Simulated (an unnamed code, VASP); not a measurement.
# ZnSe: VASP beside the unnamed code

Contents of INCAR:

```
ALGO = Normal ; EDIFF = 1E-6
EDIFFG = -0.025 ; ENCUT = 600
GGA = PE ; IBRION = 2
ISIF = 3 ; ISMEAR = 0
LASPH = True ; LCHARG = False
LREAL = False ; LWAVE = False
NELM = 60 ; NSW = 80
PREC = Accurate ; SIGMA = 0.1
```

KPOINTS

```
k-points
0
Gamma
  4 2 2
```

POSCAR

```
ZnSe
1.0
    0.0088689524      2.8359681184      2.8658257142
    5.6225389828      2.9581073969     -2.9702270878
   -5.5774425115      2.8952730207     -2.9428685214
Zn Se
4 4
Direct
   -0.0005302052     -0.0098769888      0.9840942129
    0.4836596086      0.4896360515     -0.0139754193
    0.5088260826      1.0034524189      0.4863467034
   -0.0169624618      0.4713671593      0.4969269320
    0.4662958448      0.1242585619      0.8896244231
    0.0136703101      0.6577399247      0.8726251133
    0.0250650503      0.1436071479      0.3900523821
    0.5199757706      0.6198157246      0.3943056526
```

Input for the unnamed code:

```yaml
crystal:
  lattice:
    - [0.0088689524, 2.8359681184, 2.8658257142]
    - [5.6225389828, 2.9581073969, -2.9702270878]
    - [-5.5774425115, 2.8952730207, -2.9428685214]
  atoms:
    - { symbol: Zn, position: [-0.0005302052, -0.0098769888, 0.9840942129] }
    - { symbol: Zn, position: [0.4836596086, 0.4896360515, -0.0139754193] }
    - { symbol: Zn, position: [0.5088260826, 1.0034524189, 0.4863467034] }
    - { symbol: Zn, position: [-0.0169624618, 0.4713671593, 0.496926932] }
    - { symbol: Se, position: [0.4662958448, 0.1242585619, 0.8896244231] }
    - { symbol: Se, position: [0.0136703101, 0.6577399247, 0.8726251133] }
    - { symbol: Se, position: [0.0250650503, 0.1436071479, 0.3900523821] }
    - { symbol: Se, position: [0.5199757706, 0.6198157246, 0.3943056526] }
basis:
  ecutwfc: 420
kpoints:
  mp_grid: { grid: [4, 2, 2] }
hamiltonian:
  xc: pbe
scf:
  occupations: { method: gaussian, width: 0.1 }
  lower_state_search: "off"
output:
  forces: true
  stress: true
  eigenvalues: true
relax:
  adjacent_minimum: "off"
  f_tol: 0.025
  max_steps: 60
  cell: { stress_tol: 0.25 }
```

Change from the starting cell: cell x4, atoms moved at random (sigma 0.1 Å) and cell strained at random (1.5 %), then relaxed without symmetry.

Alike in both runs: task relaxation of cell and atoms; functional PBE; k mesh 4 × 2 × 2; occupations gaussian, width 0.1 eV; no spin polarisation.

|  | VASP | unnamed code |
| --- | --- | --- |
| version | VASP 6.6.1 | unnamed code |
| potentials or method | VASP PAW PBE potentials, release 64 (Zn, Se), cutoff 600 eV | scalar-relativistic, plane waves, PAW |
| valence electrons in the cell | 72 | 112 |

```csv
,VASP,unnamed code,unnamed code less VASP
"gap on the k mesh at the Fermi level, each at its own relaxed structure (eV)",1.11,1.11,+0.001
relaxed volume (Å³/atom),23.66,23.57,-0.092
relaxed cell length with the largest relative difference (Å),7.014,6.988,-0.0260
```

VASP's potentials hold 72 valence electrons a cell and the unnamed code's 112, so a difference there can come from the potentials and not from the codes.

The k mesh is coarse, so the values compare programs but aren't converged.

How long it took:

- unnamed code: 64 s of wall time on 1 thread of an Arm Neoverse V1, started by `dft run input.yaml --threads 1 --pin off --max-ram 2560MiB --backend cpu --events-out ev --progress --plain --runs-dir out`.

Each time is that of a single run on a shared host, so it is rough. The unnamed code's time covers its whole relaxation, of 4 steps. The unnamed code was a development build.
